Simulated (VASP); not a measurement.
# SiH6O in VASP: further runs, part 2 of 2

VASP 6.6.1. Earlier steps stand in the parts before.

## 3. Single point, PBEsol

This run uses another cell than the first one, of 13.73 Å³/atom.

File INCAR:

```
ALGO = Normal ; EDIFF = 1E-6
ENCUT = 520 ; GGA = PS
GGA_COMPAT = False ; ISIF = 2
ISMEAR = -1 ; LASPH = True
LCHARG = False ; LREAL = False
LWAVE = False ; NBANDS = 42
NELECT = 36.0 ; NELM = 120
PREC = Accurate ; SIGMA = 0.02
```

File KPOINTS:

```
k-points
0
Gamma
  1 1 1
```

File POSCAR:

```
SiH6O
1.0
    6.9065170000      0.0000000000      0.0000000000
    0.0000000000      6.9065170000      0.0000000000
    0.0000000000      0.0000000000      6.9065170000
Si H O
3 18 3
Direct
    0.6728862030      0.8135938853     -0.0358357186
    0.2541657394      1.0545112681      0.9244601874
    0.4650100767      0.1840870007      0.3536225278
    0.5702005801      0.8282177543      0.1822481578
    0.8865684396      0.7834339653      0.0902046574
    0.6336189428      0.5717932787     -0.1680876193
    0.6167508167      0.9917010267     -0.1779768297
    0.0585099552      1.2083225163      1.0114794476
    0.3057836533      0.8036757167      1.0610268533
    0.1937735041      0.9211734366      0.6946192994
    0.4953727038      1.1738912682      0.9055070740
    0.3186989911      0.0217475755      0.3767745739
    0.4587695940      0.3056099044      0.5882994279
    0.6901452642      0.1430967302      0.2532825156
    0.3935992628      0.3815526697      0.1462097321
    1.0765629043      0.7367244589      0.4899285704
    0.8057172667      0.6562642212      0.4940695867
    0.7887188289      0.0909286113      0.7256190059
    0.8668044978      0.0352710346      0.5140796729
    0.1356255259      0.4209068044      0.3242299990
   -0.0380799758      0.2586687327      0.4362256692
    0.9276890218      0.7656246991      0.5510881968
    0.8146508580      0.1535506247      0.5947570968
   -0.0075725579      0.3361462804      0.3044805363
```

Potentials or basis: VASP PAW PBE potentials, release 64 (Si, H, O).

Run with:

```console
> cat potpaw_PBE.64/Si/POTCAR potpaw_PBE.64/H/POTCAR potpaw_PBE.64/O/POTCAR > POTCAR
> mpirun -np 1 vasp_gam > vasp.out
```

OUTCAR:

```text
EDIFF = 1E-6
   ENCUT = 520
   GGA = PS
   ISIF = 2
   ISMEAR = -1
   LASPH = True
   LREAL = False
   NELECT = 36.0
   NELM = 120
   PREC = Accurate

 ion  position               nearest neighbor table
   1  0.673  0.814  0.964-   7 1.62   4 1.67   5 1.73   6 1.92
   2  0.254  0.055  0.924-   8 1.82  11 1.86  10 1.88   9 2.00
   3  0.465  0.184  0.354-  12 1.52  14 1.73  13 1.83
   4  0.570  0.828  0.182-   1 1.67
   5  0.887  0.783  0.090-   1 1.73
   6  0.634  0.572  0.832-   1 1.92
   7  0.617  0.992  0.822-   1 1.62
   8  0.059  0.208  0.011-   2 1.82
   9  0.306  0.804  0.061-   2 2.00
  10  0.194  0.921  0.695-   2 1.88
  11  0.495  0.174  0.906-   2 1.86
  12  0.319  0.022  0.377-   3 1.52
  13  0.459  0.306  0.588-   3 1.83
  14  0.690  0.143  0.253-   3 1.73
  15  0.394  0.382  0.146-
  16  0.077  0.737  0.490-  22 1.13
  17  0.806  0.656  0.494-  22 1.20
  18  0.789  0.091  0.726-  23 1.02
  19  0.867  0.035  0.514-  23 1.05
  20  0.136  0.421  0.324-  24 1.16
  21  0.962  0.259  0.436-  24 1.08
  22  0.928  0.766  0.551-  16 1.13  17 1.20
  23  0.815  0.154  0.595-  18 1.02  19 1.05
  24  0.992  0.336  0.304-  21 1.08  20 1.16

  LATTYP: Found a simple cubic cell.
 ALAT       =     6.9065170000

  Lattice vectors:

 A1 = (   6.9065170000,   0.0000000000,   0.0000000000)
 A2 = (   0.0000000000,   6.9065170000,   0.0000000000)
 A3 = (   0.0000000000,   0.0000000000,   6.9065170000)

Analysis of symmetry for initial positions (statically):
=====================================================================
 Subroutine PRICEL returns:
 Original cell was already a primitive cell.

 Routine SETGRP: Setting up the symmetry group for a
 simple cubic supercell.

 Subroutine GETGRP returns: Found  1 space group operations
 (whereof  1 operations were pure point group operations)
 out of a pool of 48 trial point group operations.

The static configuration has the point symmetry C_1 .

Analysis of symmetry for dynamics (positions and initial velocities):
=====================================================================
 Subroutine PRICEL returns:
 Original cell was already a primitive cell.

 Routine SETGRP: Setting up the symmetry group for a
 simple cubic supercell.

 Subroutine GETGRP returns: Found  1 space group operations
 (whereof  1 operations were pure point group operations)
 out of a pool of 48 trial point group operations.

The dynamic configuration has the point symmetry C_1 .

 Subroutine INISYM returns: Found  1 space group operations
 (whereof  1 operations are pure point group operations),
 and found     1 'primitive' translations

----------------------------------------------------------------------------------------

                                     Primitive cell

  volume of cell :     329.4407

  direct lattice vectors                    reciprocal lattice vectors
     6.906517000  0.000000000  0.000000000     0.144790782  0.000000000  0.000000000
     0.000000000  6.906517000  0.000000000     0.000000000  0.144790782  0.000000000
     0.000000000  0.000000000  6.906517000     0.000000000  0.000000000  0.144790782

  length of vectors
     6.906517000  6.906517000  6.906517000     0.144790782  0.144790782  0.144790782

  position of ions in fractional coordinates (direct lattice)
     0.672886203  0.813593885  0.964164281
     0.254165739  0.054511268  0.924460187
     0.465010077  0.184087001  0.353622528
     0.570200580  0.828217754  0.182248158
     0.886568440  0.783433965  0.090204657
     0.633618943  0.571793279  0.831912381
[... 16 lines left out ...]
     0.814650858  0.153550625  0.594757097
     0.992427442  0.336146280  0.304480536

  ion indices of the primitive-cell ions
   primitive index   ion index
                 1           1
                 2           2
                 3           3
                 4           4
                 5           5
                 6           6
[... 16 lines left out ...]
                23          23
                24          24

----------------------------------------------------------------------------------------

 KPOINTS: k-points

Automatic generation of k-mesh.
 Grid dimensions read from file:
 generate k-points for:    1    1    1

 Generating k-lattice:

  Cartesian coordinates                     Fractional coordinates (reciprocal lattice)
     0.144790782  0.000000000  0.000000000     1.000000000  0.000000000  0.000000000
     0.000000000  0.144790782  0.000000000     0.000000000  1.000000000  0.000000000
     0.000000000  0.000000000  0.144790782     0.000000000  0.000000000  1.000000000

  Length of vectors
     0.144790782  0.144790782  0.144790782

  Shift w.r.t. Gamma in fractional coordinates (k-lattice)
     0.000000000  0.000000000  0.000000000

 Subroutine IBZKPT returns following result:
 ===========================================

 Found      1 irreducible k-points:

 Following reciprocal coordinates:
            Coordinates               Weight
  0.000000  0.000000  0.000000      1.000000
   k-points           NKPTS =      1   k-points in BZ     NKDIM =      1   number of bands    NBANDS=     42
   number of dos      NEDOS =    301   number of ions     NIONS =     24
   total plane-waves  NPLWV = 157464
   dimension x,y,z NGX =    54 NGY =   54 NGZ =   54
   dimension x,y,z NGXF=   108 NGYF=  108 NGZF=  108
   ions per type =               3  18   3
   NGX,Y,Z   is equivalent  to a cutoff of  13.00, 13.00, 13.00 a.u.
   NGXF,Y,Z  is equivalent  to a cutoff of  26.00, 26.00, 26.00 a.u.
 SYSTEM =  unknown system
   PREC   = accura    normal or accurate (medium, high low for compatibility)
   ISTART =      0    job   : 0-new  1-cont  2-samecut
   ICHARG =      2    charge: 1-file 2-atom 10-const
   ISPIN  =      1    spin polarized calculation?
   LNONCOLLINEAR =      F non collinear calculations
   LSORBIT =      F    spin-orbit coupling
   LASPH  =      T    aspherical Exc in radial PAW
   ENCUT  =  520.0 eV  38.22 Ry    6.18 a.u.  12.84 12.84 12.84*2*pi/ulx,y,z
   NELM   =    120;   NELMIN=  2; NELMDL= -5     # of ELM steps
   EDIFF  = 0.1E-05   stopping-criterion for ELM
   LREAL  =      F    real-space projection
   EDIFFG = 0.1E-04   stopping-criterion for IOM
   NSW    =      0    number of steps for IOM
   IBRION =     -1    ionic relax: 0-MD 1-quasi-New 2-CG
   NFREE  =      0    steps in history (QN), initial steepest desc. (CG)
   ISIF   =      2    stress and relaxation
   ISYM   =      2    0-nonsym 1-usesym 2-fastsym
   POTIM  = 0.5000    time-step for ionic-motion
   TEBEG  =    0.0;   TEEND  =   0.0 temperature during run
   PSTRESS=    0.0 pullay stress
   NELECT =      36.0000    total number of electrons
   NUPDOWN=      -1.0000    fix difference up-down
   EMIN   =  10.00;   EMAX   =-10.00  energy-range for DOS
   EFERMI =   0.00;   METHOD = LEGACY
   ISMEAR =    -1;   SIGMA  =   0.02  broadening in eV -4-tet -1-fermi 0-gaus
   EFERMI_NEDOS =   21; number of points for ismear=-14 and -15
   IALGO  =     38    algorithm
   IMIX   =      4    mixing-type and parameters
     AMIX     =   0.40;   BMIX     =  1.00
     AMIX_MAG =   1.60;   BMIX_MAG =  1.00
  volume/ion in A,a.u.               =      13.73        92.63
  Fermi-wavevector in a.u.,A,eV,Ry     =   0.782678  1.479047  8.334727  0.612585
  Thomas-Fermi vector in A             =   1.886451
   LORBIT       =      0    0 simple, 1 ext, 2 COOP (PROOUT), +10 PAW based schemes
   GGA     = PS    functional components
   LHFCALC =     F    Hartree Fock is set to
   AEXX    =    0.0000 exact exchange contribution
   IVDW    =     0    specifies the selected vdW correction
   LEPSILON=     F    determine dielectric tensor
   LRPA    =     F    only Hartree local field effects (RPA)
 non-spin polarized calculation
  energy-cutoff  :      520.00
  volume of cell :      329.44
 maximum number of plane-waves:      4415
 NGX is ok and might be reduce to    50
   NGX = 25   NGY = 25   NGZ = 25

 number of electron      36.0000000 magnetization

 Free energy of the ion-electron system (eV)
  ---------------------------------------------------
  ext. energy  EPLUGINS =         0.00000000
  ---------------------------------------------------
  free energy    TOTEN  =       -36.32943382 eV

  energy without entropy =      -36.28784162  energy(sigma->0) =      -36.30863772

 E-fermi :  -6.1965     XC(G=0):  -5.4081

 val. band max:       -6.2226282491   @ k =   0.0000   0.0000   0.0000
 cond. band min:      -6.1703457741   @ k =   0.0000   0.0000   0.0000
 fundamental gap:      0.0522824750
 Fermi energy:        -6.1964640823

 k-point     1 :       0.0000    0.0000    0.0000
  band No.  band energies     occupation
      1     -23.6638      2.00000
      2     -22.6233      2.00000
      3     -22.2644      2.00000
      4     -12.6450      2.00000
      5     -11.5903      2.00000
      6     -11.1814      2.00000
[... 22 lines left out ...]
     29       1.0280      0.00000
     30       1.0438      0.00000
 [bands above 30 left out]

------------------------ aborting loop because EDIFF is reached ----------------------------------------

  FORCE on cell =-STRESS in cart. coord.  units (eV):
  Direction    XX          YY          ZZ          XY          YZ          ZX
  --------------------------------------------------------------------------------------
  -------------------------------------------------------------------------------------
  Total      -68.1482881    -64.9509814    -57.0106587      1.9286196     -1.9300981     -2.3012809
  in kB     -331.4272989   -315.8777565   -277.2613832      9.3795047     -9.3866951    -11.1918776
  external PRESSURE =    -308.1888129 kB  Pullay stress =       0.0000000 kB

 VOLUME and BASIS-vectors are now :
 -----------------------------------------------------------------------------
  energy-cutoff  :      520.00
  volume of cell :      329.44
      direct lattice vectors                 reciprocal lattice vectors
     6.906517000  0.000000000  0.000000000     0.144790782  0.000000000  0.000000000
     0.000000000  6.906517000  0.000000000     0.000000000  0.144790782  0.000000000
     0.000000000  0.000000000  6.906517000     0.000000000  0.000000000  0.144790782

 POSITION                                       TOTAL-FORCE (eV/Angst)
 -----------------------------------------------------------------------------------
      4.64730      5.61910      6.65902         0.300842     -0.538942     -0.446741
      1.75540      0.37648      6.38480        -0.272188      0.172084     -0.629605
      3.21160      1.27140      2.44230         1.739216      0.261237      0.282704
      3.93810      5.72010      1.25870        -0.978624     -0.022049      1.220492
      6.12310      5.41080      0.62300         0.501650     -0.650654      0.767258
      4.37610      3.94910      5.74562         0.255846     -0.967458     -0.945368
[... 16 lines left out ...]
      5.62640      1.06050      4.10770        -0.591111     -0.602044     -0.899162
      6.85422      2.32160      2.10290         2.539434      0.646030     -0.053563
 -----------------------------------------------------------------------------------
    total drift:                               -0.000194     -0.000122     -0.000118

  FREE ENERGIE OF THE ION-ELECTRON SYSTEM (eV)
  ---------------------------------------------------
  free  energy   TOTEN  =       -36.3294338204 eV

  energy  without entropy=      -36.2878416226  energy(sigma->0) =      -36.30863772
```

Run time: 42 s. Hardware: 1 thread of Intel Xeon 8481C, shared host; peak memory 0.38 GiB.

Results:

```yaml
Free_energy: -36.3294 eV
Largest_force: 3.073 eV/Å
```

Forces in eV/Å, atoms in the order of the input:
```
Si   0.301 -0.539 -0.447
Si  -0.272  0.172 -0.630
Si   1.739  0.261  0.283
H   -0.979 -0.022  1.220
H    0.502 -0.651  0.767
H    0.256 -0.967 -0.945
H   -1.340  0.982 -0.388
H   -0.821  1.401  0.919
H    0.671 -0.751  0.379
H   -0.151 -0.674  0.141
H    0.977 -0.482  0.156
H   -1.359 -1.020  0.488
H    0.075  0.605  0.838
H    0.252  0.828 -0.427
H    0.261  0.281 -0.736
H   -2.343 -0.581  0.749
H    2.266  1.454  0.910
H    0.507  1.002 -0.236
H   -0.342  0.052  0.458
H   -2.986 -0.709 -0.141
H    0.618  1.195 -0.669
O    0.222 -1.881 -1.738
O   -0.591 -0.602 -0.899
O    2.539  0.646 -0.054
```

Levels at points of the mesh, in eV from the Fermi level:
| k point | band 16 | band 17 | band 18 | band 19 | band 20 | band 21 |
| --- | --- | --- | --- | --- | --- | --- |
| (0.00, 0.00, 0.00) | -0.43 | -0.16 | -0.03 | 0.03 | 0.21 | 0.26 |

Caveat: the k points lie up to 0.91 Å⁻¹ apart, too coarse for converged energies, forces and pressures; the cell carries a net charge on a neutralising background, which shifts energy and pressure; the cell is charged against a uniform background, so pressure and absolute levels hang on convention; the PAW data sets were made with another functional, which shifts forces and pressure a little.

## 4. Single point, PBEsol

This run uses another cell than the first one, of 21.46 Å³/atom.

File INCAR:

```
  PREC = Accurate
  ENCUT = 520
  EDIFF = 1E-6
  ISMEAR = -1
  SIGMA = 0.02
  LREAL = False
  LASPH = True
  NELM = 120
  ALGO = Normal
  ISIF = 2
  LWAVE = False
  LCHARG = True
  GGA = PS
  LELF = True
  LVHAR = True
  NBANDS = 42
  GGA_COMPAT = False
```

File KPOINTS:

```
regular mesh
0
Gamma
  1 1 1
```

File POSCAR:

```
SiH6O
1.0
    8.0163420000      0.0000000000      0.0000000000
    0.0000000000      8.0163420000      0.0000000000
    0.0000000000      0.0000000000      8.0163420000
Si H O
3 18 3
Direct
    0.8115546966      0.8285075662      0.1254312753
    0.3379097349      1.1071633421      0.8517974907
    0.4071682570      0.1427583803      0.3539893882
    0.9116377520      0.9819566081      0.1854212308
    0.7876909443      0.6956913764      0.2553533769
    0.6507955873      0.8833205969      0.1142541074
    0.8774700481      0.7652742361     -0.0361137287
    0.3693579940      1.0850584968      1.0356469322
    0.4568168374      1.0613693877      0.7155258596
    0.1530249084      1.1002774083      0.8690497486
    0.3215057441      1.2680097730      0.7816408032
    0.4187695585     -0.0480393676      0.4339884701
    0.3935086602      0.2874627854      0.4618814916
    0.5666799146      0.1727845444      0.2590583086
    0.2626384952      0.1423092977      0.2386499977
    1.0688291493      0.8989386930      0.6301377860
    0.9817694904      0.7557686536      0.5111932600
    0.9524418993      0.1783606538      0.5849176595
    1.0568910358      0.1800447137      0.4508290689
   -0.1589378297      0.4632536885      0.3472281996
   -0.1686305300      0.5294310048      0.5388617402
    1.0327278951      0.7734575197      0.6164033421
    1.0573775420      0.1223874929      0.5494276567
   -0.1004572909      0.4938287314      0.4482967418
```

Run with:

```console
> cat potpaw_PBE.64/Si/POTCAR potpaw_PBE.64/H/POTCAR potpaw_PBE.64/O/POTCAR > POTCAR
> mpirun -np 1 vasp_gam > vasp.out
```

It took 98 s on 1 thread of Intel Xeon 8481C, shared host; peak memory 0.48 GiB.

Results (log left out):

```yaml
Free_energy: -96.9371 eV
Pressure: 0.9 GPa
Largest_force: 4.285 eV/Å
```

Forces in eV/Å, atoms in the order of the input:
```
Si   2.392 -0.146  0.603
Si  -0.561 -0.196  0.637
Si   0.603 -2.072  0.045
H   -0.173 -0.747 -0.098
H    0.473  0.050 -0.052
H   -2.824  1.072 -0.585
H    0.069 -0.089 -0.026
H    0.820  0.029 -0.688
H   -0.204 -1.166  0.365
H   -0.318 -1.138 -0.572
H    0.285  2.254  0.079
H   -0.091  1.947 -0.616
H   -0.119  0.376  0.793
H   -0.153 -0.113 -0.036
H   -0.226  0.093  0.097
H   -1.081 -2.488 -0.942
H   -0.346  0.153 -1.382
H    0.507 -0.643  0.858
H    1.029  1.545 -3.863
H   -0.667  0.214  0.248
H   -1.022  0.231  0.414
O    1.423  2.235  2.273
O   -1.476 -0.697  3.004
O    1.661 -0.703 -0.557
```

Stress tensor (GPa, compression positive):
```
 1.25 -0.72  0.36
-0.72 -0.49 -0.15
 0.36 -0.15  2.08
```

Levels at points of the mesh, in eV from the Fermi level:
```tsv
k point	band 21	band 22	band 23	band 24	band 25	band 26	band 27	band 28
(0.00, 0.00, 0.00)	-1.73	-1.57	-0.97	-0.51	3.78	4.32	4.89	5.08
```

Caveat: the k points lie up to 0.78 Å⁻¹ apart; the atoms stand as in a frame of molecular dynamics; the PAW data sets were made with another functional, which shifts forces and pressure a little.
